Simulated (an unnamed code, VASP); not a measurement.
Zn: VASP beside the unnamed code

```
Zn
1.0
     2.62625    0.00000    0.00000
    -1.31313    2.27440    0.00000
     0.00000    0.00000    5.16514
Zn
2
Cartesian
  0.0000 1.5163 3.8739
  1.3131 0.7581 1.2913
```

Change from the starting cell: the structure that the rattled cell fell into.

Alike in both runs: task relaxation of cell and atoms; functional PBE; k mesh 24 × 24 × 12; occupations gaussian, width 0.1 eV; no spin polarisation.

|  | VASP | unnamed code |
| --- | --- | --- |
| version | VASP 6.6.1 | unnamed code |
| potentials or method | VASP PAW PBE potentials, release 64 (Zn) | scalar-relativistic, plane waves, PAW |
| plane-wave cutoff (eV) | 600 | 420 |
| valence electrons in the cell | 24 | 24 |

The unnamed code gave:

| Item | Value |
| --- | --- |
| gap on the k mesh at the Fermi level, each at its own relaxed structure (eV) | none |
| relaxed volume (Å³/atom) | 15.24 |
| relaxed length of the cell vector where the two differ most in proportion (Å) | 2.645 |

What did VASP give for the same quantities?

gap on the k mesh at the Fermi level, each at its own relaxed structure (eV): none; relaxed volume (Å³/atom): 15.29; relaxed length of the cell vector where the two differ most in proportion (Å): 2.649.

A gap of «none» marks a metal or a gap that the smearing closes.

Cost of the runs:

- unnamed code: 138 s of wall time on 1 thread of an Intel Xeon at 2.5 GHz (Skylake/Cascade Lake), started by `dft run input.yaml --threads 1 --pin off --max-ram 2560MiB --backend cpu --events-out ev --progress --plain --runs-dir out`.

Each run was timed once on a host shared with other jobs, which can slow it. The unnamed code's time covers its whole relaxation, of 6 steps. The unnamed code was a development build.
